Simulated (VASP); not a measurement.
# ScB2Sb3 (Pm) in VASP: notebook, part 2 of 2

VASP 6.6.1. The steps go on from the part before.

### Step 3. Single point, PBE

This run uses another cell than the first one, of 20.41 Å³/atom.

Input file INCAR:

```
PREC     = Accurate       # precision mode
ENCUT    = 520            # plane-wave cutoff, eV
EDIFF    = 1E-6           # SCF threshold, eV
ISMEAR   = 0              # smearing method
SIGMA    = 0.1            # smearing width, eV
LREAL    = F              # projectors in reciprocal space
LASPH    = T              # aspherical terms in the spheres
NELM     = 60             # most SCF steps
ALGO     = Fast           # electronic algorithm
ISIF     = 2              # what is computed and relaxed
LWAVE    = F              # write WAVECAR
LCHARG   = T              # write CHGCAR
GGA      = PE             # functional
LELF     = T              # ELF
LVHAR    = T            
NBANDS   = 44             # bands
```

Input file KPOINTS:

```
regular mesh
0
Gamma
  6 4 2
```

Input file POSCAR:

```
ScB2Sb3
1.0
    0.0000000000      3.7394006614      0.0000000000
   -4.9888817920      0.0000000000     -0.9894137255
   -2.6376459786      0.0000000000     12.6064581385
Sc B Sb
2 4 6
Direct
    0.0000000000      0.5831791252      0.2061657383
    0.0000000000      0.5828627888      0.7060810593
    0.0000000000      0.0898342117      0.1565347043
    0.0000000000      0.0892481430      0.6564928849
    0.0000000000      0.5281727301      0.3997322819
    0.0000000000      0.5283470342      0.8996613759
    0.0000000000      0.1003684147      0.9811879492
    0.0000000000      0.1001883844      0.4811320518
    0.5000000000      0.0829116609      0.2526723514
    0.5000000000      0.0827732885      0.7526134729
    0.5000000000      0.6161351718      0.0038273029
    0.5000000000      0.6159790467      0.5038988268
```

Potentials or basis: VASP PAW PBE potentials, release 64 (Sc_sv, B, Sb).

Started as:

```sh
$ cat potpaw_PBE.64/Sc_sv/POTCAR potpaw_PBE.64/B/POTCAR potpaw_PBE.64/Sb/POTCAR > POTCAR
$ mpirun -np 1 vasp_std > vasp.out
```

OUTCAR:

```text
PREC = Accurate
   ENCUT = 520
   EDIFF = 1E-6
   ISMEAR = 0
   LREAL = F
   LASPH = T
   NELM = 60
   ISIF = 2
   GGA = PE

 ion  position               nearest neighbor table
   1  0.000  0.583  0.206-   5 2.51   3 2.60   3 2.65   9 3.21   9 3.21  11 3.21  11 3.21   9 3.22
                             9 3.22
   2  0.000  0.583  0.706-   6 2.51   4 2.60   4 2.65  10 3.21  10 3.21  12 3.21  12 3.21  10 3.22
                            10 3.22
   3  0.000  0.090  0.157-   9 2.24   9 2.24   7 2.26   1 2.60   1 2.65
   4  0.000  0.089  0.656-  10 2.24  10 2.24   8 2.26   2 2.60   2 2.65
[... 1365 lines left out ...]

 VOLUME and BASIS-vectors are now :
 -----------------------------------------------------------------------------
  energy-cutoff  :      520.00
  volume of cell :      244.94
      direct lattice vectors                 reciprocal lattice vectors
     0.000000000  3.739400661  0.000000000     0.000000000  0.267422534  0.000000000
    -4.988881792  0.000000000 -0.989413725    -0.192459566  0.000000000 -0.040268265
    -2.637645979  0.000000000 12.606458139    -0.015105126  0.000000000  0.076163980

 POSITION                                       TOTAL-FORCE (eV/Angst)
 -----------------------------------------------------------------------------------
     -3.45320      0.00000      2.02201         0.005814      0.000000     -0.005045
     -4.77023      0.00000      8.32449         0.005826      0.000000     -0.001210
     -0.86106      0.00000      1.88446         0.004947      0.000000     -0.008991
     -2.17684      0.00000      8.18775         0.001865      0.000000     -0.011116
     -3.68934      0.00000      4.51663        -0.021137      0.000000     -0.030407
     -5.00885      0.00000     10.81879        -0.018263      0.000000     -0.029932
     -3.08875      0.00000     12.27000         0.035834      0.000000     -0.034396
     -1.76888      0.00000      5.96624         0.038311      0.000000     -0.032919
     -1.08010      1.86970      3.10327        -0.001276      0.000000      0.047165
     -2.39807      1.86970      9.40589        -0.000552      0.000000      0.050633
     -3.08392      1.86970     -0.56136        -0.025635      0.000000      0.029678
     -4.40215      1.86970      5.74292        -0.025734      0.000000      0.026540
 -----------------------------------------------------------------------------------
    total drift:                               -0.001175     -0.000000      0.002299

  FREE ENERGIE OF THE ION-ELECTRON SYSTEM (eV)
  ---------------------------------------------------
  free  energy   TOTEN  =       -59.4108109809 eV

  energy  without entropy=      -59.3674025397  energy(sigma->0) =      -59.38910676
```

OSZICAR:

```text
N       E                     dE             d eps       ncg     rms          rms(c)
DAV:   1     0.658202990855E+03    0.65820E+03   -0.24333E+04  2144   0.126E+03
DAV:   2     0.242754254976E+02   -0.63393E+03   -0.61626E+03  2192   0.400E+02
DAV:   3    -0.616810060804E+02   -0.85956E+02   -0.81030E+02  3416   0.134E+02
DAV:   4    -0.671045625519E+02   -0.54236E+01   -0.53066E+01  3248   0.354E+01
DAV:   5    -0.672647100718E+02   -0.16015E+00   -0.15935E+00  3296   0.681E+00    0.152E+01
RMM:   6    -0.590182333771E+02    0.82465E+01   -0.29736E+01  2851   0.233E+01    0.582E+00
RMM:   7    -0.596266531945E+02   -0.60842E+00   -0.80476E+00  3334   0.936E+00    0.328E+00
RMM:   8    -0.594227199919E+02    0.20393E+00   -0.66205E-01  2589   0.623E+00    0.216E+00
RMM:   9    -0.594262579536E+02   -0.35380E-02   -0.26799E-01  3210   0.232E+00    0.102E+00
RMM:  10    -0.594223736043E+02    0.38843E-02   -0.10618E-01  3132   0.157E+00    0.670E-01
RMM:  11    -0.594149055473E+02    0.74681E-02   -0.63959E-02  3349   0.902E-01    0.376E-01
RMM:  12    -0.594109933441E+02    0.39122E-02   -0.82350E-03  3005   0.591E-01    0.151E-01
RMM:  13    -0.594107694255E+02    0.22392E-03   -0.39329E-03  3236   0.280E-01    0.504E-02
RMM:  14    -0.594107968467E+02   -0.27421E-04   -0.10934E-03  3378   0.132E-01    0.234E-02
RMM:  15    -0.594108069453E+02   -0.10099E-04   -0.22465E-04  3218   0.551E-02    0.115E-02
RMM:  16    -0.594108086159E+02   -0.16706E-05   -0.59818E-05  2905   0.372E-02    0.534E-03
RMM:  17    -0.594108109949E+02   -0.23790E-05   -0.22407E-05  2469   0.169E-02    0.453E-03
RMM:  18    -0.594108109809E+02    0.13972E-07   -0.77311E-06  2154   0.123E-02
   1 F= -.59410811E+02 E0= -.59389107E+02  d E =-.434084E-01
```

It took 14 min on 1 thread of Oxide Virtual Turin-like, shared host; peak memory 0.41 GiB.

What came out:

| Property | Result |
| --- | --- |
| Free energy | -59.4108 eV |
| Pressure | 0.2 GPa |
| Largest force | 0.051 eV/Å |
| Band gap on the k mesh | zero (bands 32 and 33 overlap by 1.15 eV) |

Forces in eV/Å, atoms in the order of the input:
```
Sc   0.006  0.000 -0.005
Sc   0.006  0.000 -0.001
B    0.005  0.000 -0.009
B    0.002  0.000 -0.011
B   -0.021  0.000 -0.030
B   -0.018  0.000 -0.030
Sb   0.036  0.000 -0.034
Sb   0.038  0.000 -0.033
Sb  -0.001  0.000  0.047
Sb  -0.001  0.000  0.051
Sb  -0.026  0.000  0.030
Sb  -0.026  0.000  0.027
```

Caveat: spin-orbit coupling is left out, which moves the levels of the heavy elements.
